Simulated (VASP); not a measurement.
Here is a VASP 6.6.1 calculation.

The input INCAR:

```
SYSTEM = NiSb
  PREC = Accurate
  ENCUT = 600
  EDIFF = 1E-6
  ISMEAR = 0
  SIGMA = 0.1
  LREAL = .FALSE.
  LASPH = .TRUE.
  NELM = 80
  ALGO = Normal
  ISIF = 3
  LWAVE = .FALSE.
  LCHARG = .FALSE.
  GGA = PE
  IBRION = 2
  NSW = 100
  EDIFFG = -0.01
```

Contents of KPOINTS:

```
regular mesh
0
G
  18 18 14
  0 0 0
```

POSCAR

```
NiSb
1.0
    2.9998125444      0.0000000000      0.0000000000
    0.0000000000      2.9998125444      0.0000000000
    0.0000000000      0.0000000000      3.9318971564
Ni Sb
1 1
Direct
    0.5000000000      0.5000000000      0.5000000000
    0.0000000000      0.0000000000      0.0000000000
```

Potentials or basis: VASP PAW PBE potentials, release 64 (Ni, Sb).

The run is started by

```console
$ cat potpaw_PBE.64/Ni/POTCAR potpaw_PBE.64/Sb/POTCAR > POTCAR
$ mpirun -np 1 vasp_std > vasp.out
```

Q: What does it give for the space group after relaxing (to 0.1 Å)?

A: Pm-3m (No. 221).

Q: What does it give for the relaxed cell?

A: a = 3.268 Å, b = 3.268 Å, c = 3.254 Å, α = 90.00°, β = 90.00°, γ = 90.00°.

Q: Estimate the band gap on the k mesh.

A: Zero (an odd number of electrons rules out a gap without spin polarisation).

Stress tensor (GPa, compression positive):
```
-0.08  0.00  0.00
 0.00 -0.08  0.00
 0.00  0.00  0.07
```

Caveat: a cell axis changed by over 15 % at a fixed basis, so the end point is rough; spin-orbit coupling is left out, which moves the levels of the heavy elements; an odd number of electrons without spin polarisation forces a metal; a magnetic or distorted state may lie lower. Spin polarisation is off, so any magnetic state and its effect on volume and gap are missing.

Timing: the PBE cell relaxation behind this (2 atoms in its input) needed 7.9 min of wall time on one MPI rank of AMD EPYC 9R45 (Zen 5). The host was shared, so the time is rough.
